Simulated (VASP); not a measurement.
# Zn4SeO3 (P-43m) in VASP: further runs

The runs below take Zn4SeO3 through single point, with PBE.

Program: VASP 6.6.1. These are calculated values, not measurements. Logs are shortened: lines on timing, memory, paths and dates and some standing lists are left out, and cuts for length are marked.

### 1 The cell of the first run

Symmetry: P-43m, No. 215, cubic system. Conventional cell: a = 4.880 Å, b = 4.880 Å, c = 4.880 Å, α = 90.00°, β = 90.00°, γ = 90.00°. Within 2.7 Å of Zn (site symmetry 3m) lie 3 O at 2.05 Å and 1 Se at 2.35 Å. Se (site symmetry -43m) has 4 Zn at 2.35 Å within 3.1 Å. O (site symmetry -42m) has 4 Zn at 2.05 Å within 2.7 Å.

### 2 Single point, PBE

File INCAR:

```
SYSTEM = Zn4SeO3
ALGO = Normal ; EDIFF = 1E-6
ENCUT = 600 ; GGA = PE
GGA_COMPAT = .False. ; ISIF = 2
ISMEAR = 0 ; LASPH = .True.
LCHARG = .False. ; LREAL = .False.
LWAVE = .False. ; NBANDS = 46
NELM = 120 ; PREC = Accurate
SIGMA = 0.15
```

File KPOINTS:

```
k-points
0
Gamma
  3 3 3
  0 0 0
```

File POSCAR:

```
Zn4SeO3
1.0
    4.8799638783      0.0000000000      0.0000000000
    0.0000000000      4.8799638783      0.0000000000
    0.0000000000      0.0000000000      4.8799638783
Zn Se O
4 1 3
Direct
    0.2781125317      0.2781125317      0.2781125317
    0.7218874683      0.2781125317      0.7218874683
    0.7218874683      0.7218874683      0.2781125317
    0.2781125317      0.7218874683      0.7218874683
    0.0000000000      0.0000000000      0.0000000000
    0.5000000000      0.0000000000      0.5000000000
    0.0000000000      0.5000000000      0.5000000000
    0.5000000000      0.5000000000      0.0000000000
```

Potentials or basis: VASP PAW PBE potentials, release 64 (Zn, Se, O).

Command:

```bash
$ cat potpaw_PBE.64/Zn/POTCAR potpaw_PBE.64/Se/POTCAR potpaw_PBE.64/O/POTCAR > POTCAR
$ mpirun -np 1 vasp_std > vasp.out
```

OUTCAR:

```text
SYSTEM = Zn4SeO3
   EDIFF = 1E-6
   ENCUT = 600
   GGA = PE
   ISIF = 2
   ISMEAR = 0
   LASPH = .True.
   LREAL = .False.
   NELM = 120
   PREC = Accurate

 ion  position               nearest neighbor table
   1  0.278  0.278  0.278-   6 2.05   7 2.05   8 2.05   5 2.35
   2  0.722  0.278  0.722-   6 2.05   7 2.05   8 2.05   5 2.35
   3  0.722  0.722  0.278-   6 2.05   7 2.05   8 2.05   5 2.35
   4  0.278  0.722  0.722-   6 2.05   7 2.05   8 2.05   5 2.35
   5  0.000  0.000  0.000-   1 2.35   2 2.35   3 2.35   4 2.35
   6  0.500  0.000  0.500-   1 2.05   2 2.05   3 2.05   4 2.05
   7  0.000  0.500  0.500-   1 2.05   2 2.05   3 2.05   4 2.05
   8  0.500  0.500  0.000-   1 2.05   2 2.05   3 2.05   4 2.05

  LATTYP: Found a simple cubic cell.
 ALAT       =     4.8799638783

  Lattice vectors:

 A1 = (   4.8799638783,   0.0000000000,   0.0000000000)
 A2 = (   0.0000000000,   4.8799638783,   0.0000000000)
 A3 = (   0.0000000000,   0.0000000000,   4.8799638783)

Analysis of symmetry for initial positions (statically):
=====================================================================
 Subroutine PRICEL returns:
 Original cell was already a primitive cell.

 Routine SETGRP: Setting up the symmetry group for a
 simple cubic supercell.

 Subroutine GETGRP returns: Found 24 space group operations
 (whereof 24 operations were pure point group operations)
 out of a pool of 48 trial point group operations.

The static configuration has the point symmetry T_d .

Analysis of symmetry for dynamics (positions and initial velocities):
=====================================================================
 Subroutine PRICEL returns:
 Original cell was already a primitive cell.

 Routine SETGRP: Setting up the symmetry group for a
 simple cubic supercell.

 Subroutine GETGRP returns: Found 24 space group operations
 (whereof 24 operations were pure point group operations)
 out of a pool of 48 trial point group operations.

The dynamic configuration has the point symmetry T_d .

 Subroutine INISYM returns: Found 24 space group operations
 (whereof 24 operations are pure point group operations),
 and found     1 'primitive' translations

----------------------------------------------------------------------------------------

                                     Primitive cell

  volume of cell :     116.2117

  direct lattice vectors                    reciprocal lattice vectors
     4.879963878  0.000000000  0.000000000     0.204919550  0.000000000  0.000000000
     0.000000000  4.879963878  0.000000000     0.000000000  0.204919550  0.000000000
     0.000000000  0.000000000  4.879963878     0.000000000  0.000000000  0.204919550

  length of vectors
     4.879963878  4.879963878  4.879963878     0.204919550  0.204919550  0.204919550

  position of ions in fractional coordinates (direct lattice)
     0.278112532  0.278112532  0.278112532
     0.721887468  0.278112532  0.721887468
     0.721887468  0.721887468  0.278112532
     0.278112532  0.721887468  0.721887468
     0.000000000  0.000000000  0.000000000
     0.500000000  0.000000000  0.500000000
     0.000000000  0.500000000  0.500000000
     0.500000000  0.500000000  0.000000000

  ion indices of the primitive-cell ions
   primitive index   ion index
                 1           1
                 2           2
                 3           3
                 4           4
                 5           5
                 6           6
                 7           7
                 8           8

----------------------------------------------------------------------------------------

 KPOINTS: k-points

Automatic generation of k-mesh.
 Grid dimensions read from file:
 generate k-points for:    3    3    3

 Generating k-lattice:

  Cartesian coordinates                     Fractional coordinates (reciprocal lattice)
     0.068306517  0.000000000  0.000000000     0.333333333  0.000000000  0.000000000
     0.000000000  0.068306517  0.000000000     0.000000000  0.333333333  0.000000000
     0.000000000  0.000000000  0.068306517     0.000000000  0.000000000  0.333333333

  Length of vectors
     0.068306517  0.068306517  0.068306517

  Shift w.r.t. Gamma in fractional coordinates (k-lattice)
     0.000000000  0.000000000  0.000000000

 Subroutine IBZKPT returns following result:
 ===========================================

 Found      4 irreducible k-points:

 Following reciprocal coordinates:
            Coordinates               Weight
  0.000000  0.000000  0.000000      1.000000
  0.333333  0.000000  0.000000      6.000000
  0.333333  0.333333  0.000000     12.000000
  0.333333  0.333333  0.333333      8.000000
   k-points           NKPTS =      4   k-points in BZ     NKDIM =      4   number of bands    NBANDS=     46
   number of dos      NEDOS =    301   number of ions     NIONS =      8
   total plane-waves  NPLWV =  64000
   dimension x,y,z NGX =    40 NGY =   40 NGZ =   40
   dimension x,y,z NGXF=    80 NGYF=   80 NGZF=   80
   ions per type =               4   1   3
   NGX,Y,Z   is equivalent  to a cutoff of  13.63, 13.63, 13.63 a.u.
   NGXF,Y,Z  is equivalent  to a cutoff of  27.25, 27.25, 27.25 a.u.
 SYSTEM =  Zn4SeO3
   PREC   = accura    normal or accurate (medium, high low for compatibility)
   ISTART =      0    job   : 0-new  1-cont  2-samecut
   ICHARG =      2    charge: 1-file 2-atom 10-const
   ISPIN  =      1    spin polarized calculation?
   LNONCOLLINEAR =      F non collinear calculations
   LSORBIT =      F    spin-orbit coupling
   LASPH  =      T    aspherical Exc in radial PAW
   ENCUT  =  600.0 eV  44.10 Ry    6.64 a.u.   9.75  9.75  9.75*2*pi/ulx,y,z
   NELM   =    120;   NELMIN=  2; NELMDL= -5     # of ELM steps
   EDIFF  = 0.1E-05   stopping-criterion for ELM
   LREAL  =      F    real-space projection
   EDIFFG = 0.1E-04   stopping-criterion for IOM
   NSW    =      0    number of steps for IOM
   IBRION =     -1    ionic relax: 0-MD 1-quasi-New 2-CG
   NFREE  =      0    steps in history (QN), initial steepest desc. (CG)
   ISIF   =      2    stress and relaxation
   ISYM   =      2    0-nonsym 1-usesym 2-fastsym
   POTIM  = 0.5000    time-step for ionic-motion
   TEBEG  =    0.0;   TEEND  =   0.0 temperature during run
   PSTRESS=    0.0 pullay stress
   NELECT =      72.0000    total number of electrons
   NUPDOWN=      -1.0000    fix difference up-down
   EMIN   =  10.00;   EMAX   =-10.00  energy-range for DOS
   EFERMI =   0.00;   METHOD = LEGACY
   ISMEAR =     0;   SIGMA  =   0.15  broadening in eV -4-tet -1-fermi 0-gaus
   EFERMI_NEDOS =   21; number of points for ismear=-14 and -15
   IALGO  =     38    algorithm
   IMIX   =      4    mixing-type and parameters
     AMIX     =   0.40;   BMIX     =  1.00
     AMIX_MAG =   1.60;   BMIX_MAG =  1.00
  volume/ion in A,a.u.               =      14.53        98.03
  Fermi-wavevector in a.u.,A,eV,Ry     =   1.395626  2.637351 26.501046  1.947772
  Thomas-Fermi vector in A             =   2.519059
   LORBIT       =      0    0 simple, 1 ext, 2 COOP (PROOUT), +10 PAW based schemes
   GGA     = PE    functional components
   LHFCALC =     F    Hartree Fock is set to
   AEXX    =    0.0000 exact exchange contribution
   IVDW    =     0    specifies the selected vdW correction
   LEPSILON=     F    determine dielectric tensor
   LRPA    =     F    only Hartree local field effects (RPA)
 non-spin polarized calculation
 Gauss-broadening in eV      SIGMA  =   0.15
  energy-cutoff  :      600.00
  volume of cell :      116.21
 maximum number of plane-waves:      3890
 NGX is ok and might be reduce to    40

 number of electron      71.9999978 magnetization

 Free energy of the ion-electron system (eV)
  ---------------------------------------------------
  ext. energy  EPLUGINS =         0.00000000
  ---------------------------------------------------
  free energy    TOTEN  =       -31.71360586 eV

  energy without entropy =      -31.70417908  energy(sigma->0) =      -31.70889247

 E-fermi :   1.4434     XC(G=0): -10.3968

 val. band max:        1.3910878238   @ k =   0.0000   0.0000   0.0000
 cond. band min:       3.1513577609   @ k =   0.3333   0.0000   0.0000
 fundamental gap:      1.7602699371
 Fermi energy:         1.4433720433

 k-point     1 :       0.0000    0.0000    0.0000
  band No.  band energies     occupation
      1     -16.2676      2.00000
      2     -15.7568      2.00000
      3     -15.7568      2.00000
      4     -10.8456      2.00000
      5      -4.9334      2.00000
      6      -4.9334      2.00000
[... 38 lines left out ...]
     45      10.6640      0.00000
     46      10.6640      0.00000

 k-point     2 :       0.3333    0.0000    0.0000
  band No.  band energies     occupation
      1     -16.1517      2.00000
      2     -15.8617      2.00000
      3     -15.7549      2.00000
      4     -10.8733      2.00000
      5      -5.0081      2.00000
      6      -4.7885      2.00000
[... 38 lines left out ...]
     45      10.8341      0.00000
     46      11.1626      0.00000

 k-point     3 :       0.3333    0.3333    0.0000
  band No.  band energies     occupation
      1     -16.0583      2.00000
      2     -15.8742      2.00000
      3     -15.8193      2.00000
      4     -10.8733      2.00000
      5      -4.9089      2.00000
      6      -4.7901      2.00000
[... 38 lines left out ...]
     45       9.6794      0.00000
     46      10.0847      0.00000

 k-point     4 :       0.3333    0.3333    0.3333
  band No.  band energies     occupation
      1     -15.9944      2.00000
      2     -15.8693      2.00000
      3     -15.8693      2.00000
      4     -10.8461      2.00000
      5      -4.8570      2.00000
      6      -4.7427      2.00000
[... 38 lines left out ...]
     45      10.9491      0.00000
     46      10.9491      0.00000

------------------------ aborting loop because EDIFF is reached ----------------------------------------

  FORCE on cell =-STRESS in cart. coord.  units (eV):
  Direction    XX          YY          ZZ          XY          YZ          ZX
  --------------------------------------------------------------------------------------
  -------------------------------------------------------------------------------------
  Total        0.9115886      0.9115886      0.9115886      0.0000000     -0.0000000      0.0000000
  in kB       12.5678115     12.5678115     12.5678115      0.0000000     -0.0000000      0.0000000
  external PRESSURE =      12.5678115 kB  Pullay stress =       0.0000000 kB

 VOLUME and BASIS-vectors are now :
 -----------------------------------------------------------------------------
  energy-cutoff  :      600.00
  volume of cell :      116.21
      direct lattice vectors                 reciprocal lattice vectors
     4.879963878  0.000000000  0.000000000     0.204919550  0.000000000  0.000000000
     0.000000000  4.879963878  0.000000000     0.000000000  0.204919550  0.000000000
     0.000000000  0.000000000  4.879963878     0.000000000  0.000000000  0.204919550

 POSITION                                       TOTAL-FORCE (eV/Angst)
 -----------------------------------------------------------------------------------
      1.35718      1.35718      1.35718        -0.008191     -0.008191     -0.008191
      3.52278      1.35718      3.52278         0.008191     -0.008191      0.008191
      3.52278      3.52278      1.35718         0.008191      0.008191     -0.008191
      1.35718      3.52278      3.52278        -0.008191      0.008191      0.008191
      0.00000      0.00000      0.00000         0.000000     -0.000000      0.000000
      2.43998      0.00000      2.43998         0.000000     -0.000000      0.000000
      0.00000      2.43998      2.43998        -0.000000     -0.000000      0.000000
      2.43998      2.43998      0.00000        -0.000000     -0.000000     -0.000000
 -----------------------------------------------------------------------------------
    total drift:                               -0.000000     -0.000000     -0.000000

  FREE ENERGIE OF THE ION-ELECTRON SYSTEM (eV)
  ---------------------------------------------------
  free  energy   TOTEN  =       -31.7136058558 eV

  energy  without entropy=      -31.7041790764  energy(sigma->0) =      -31.70889247
```

Wall time 84 s (1 thread of Intel Xeon (Emerald Rapids), shared host); peak memory 0.25 GiB.

What came out:

```
Free energy            : -31.7136 eV
Pressure               : 1.3 GPa
Largest force          : 0.014 eV/Å
Band gap on the k mesh : zero (filled and empty bands touch)
```

Forces in eV/Å, atoms in the order of the input:
```
Zn  -0.008 -0.008 -0.008
Zn   0.008 -0.008  0.008
Zn   0.008  0.008 -0.008
Zn  -0.008  0.008  0.008
Se   0.000  0.000  0.000
O    0.000  0.000  0.000
O    0.000  0.000  0.000
O    0.000  0.000  0.000
```

Caveat: the k points lie up to 0.43 Å⁻¹ apart; semilocal functionals underestimate gaps, and a narrow one can read as zero.

### 3 Single point, PBE

This run uses another cell than the first one, of 13.99 Å³/atom.

File INCAR:

```
ALGO = Normal ; EDIFF = 1E-6
ENCUT = 600 ; GGA = PE
GGA_COMPAT = False ; ISIF = 2
ISMEAR = 0 ; LASPH = True
LCHARG = True ; LELF = True
LREAL = False ; LVHAR = True
LWAVE = False ; NBANDS = 46
NELM = 120 ; PREC = Accurate
SIGMA = 0.15
```

File KPOINTS:

```
k-points
0
Gamma
  2 2 2
```

File POSCAR:

```
Zn4SeO3
1.0
    4.8193875801      0.0000000000      0.0000000000
    0.0000000000      4.8193875801      0.0000000000
    0.0000000000      0.0000000000      4.8193875801
Zn Se O
4 1 3
Direct
    0.2960299534      0.2960299534      0.2960299534
    0.2960299534      0.7039700466      0.7039700466
    0.7039700466      0.2960299534      0.7039700466
    0.7039700466      0.7039700466      0.2960299534
    0.0000000000      0.0000000000      0.0000000000
    0.0000000000      0.0000000000      0.5000000000
    0.0000000000      0.5000000000      0.0000000000
    0.5000000000      0.0000000000      0.0000000000
```

Potentials or basis: VASP PAW PBE potentials, release 64 (Zn, Se, O).

Command:

```bash
$ cat potpaw_PBE.64/Zn/POTCAR potpaw_PBE.64/Se/POTCAR potpaw_PBE.64/O/POTCAR > POTCAR
$ mpirun -np 1 vasp_std > vasp.out
```

Run time: 21 s. Hardware: 1 thread of Intel Xeon (Emerald Rapids), shared host; peak memory 0.24 GiB.

The run converged. Its results:

* Free energy: -25.9720 eV
* Pressure: 0.3 GPa
* Largest force: 0.053 eV/Å
* Band gap on the k mesh: zero (bands 36 and 37 overlap by 4.07 eV)

Forces in eV/Å, atoms in the order of the input:
```
Zn   0.030  0.030  0.030
Zn   0.030 -0.030 -0.030
Zn  -0.030  0.030 -0.030
Zn  -0.030 -0.030  0.030
Se   0.000  0.000  0.000
O    0.000  0.000  0.000
O    0.000  0.000  0.000
O    0.000  0.000  0.000
```

Levels at points of the mesh, in eV from the Fermi level:
| k point | band 32 | band 33 | band 34 | band 35 | band 36 | band 37 | band 38 | band 39 | band 40 | band 41 |
| --- | --- | --- | --- | --- | --- | --- | --- | --- | --- | --- |
| (0.00, 0.00, 0.00) | -4.22 | -4.22 | -4.22 | 1.23 | 1.23 | 1.30 | 1.30 | 1.30 | 2.10 | 2.10 |
| (0.50, 0.00, 0.00) | -4.10 | -3.75 | -3.61 | -2.02 | -1.46 | 1.01 | 1.01 | 1.56 | 1.56 | 3.06 |
| (0.50, 0.50, 0.00) | -3.66 | -3.38 | -3.21 | -2.02 | -2.02 | 0.10 | 0.10 | 0.68 | 0.88 | 3.57 |
| (0.50, 0.50, 0.50) | -3.53 | -3.53 | -3.00 | -3.00 | -3.00 | -2.84 | 1.14 | 1.14 | 1.14 | 4.37 |

Caveat: the k points lie up to 0.65 Å⁻¹ apart, too coarse for converged energies and pressures of a metal.

The gap in the log of VASP goes by the Fermi energy; the results here count the filled bands.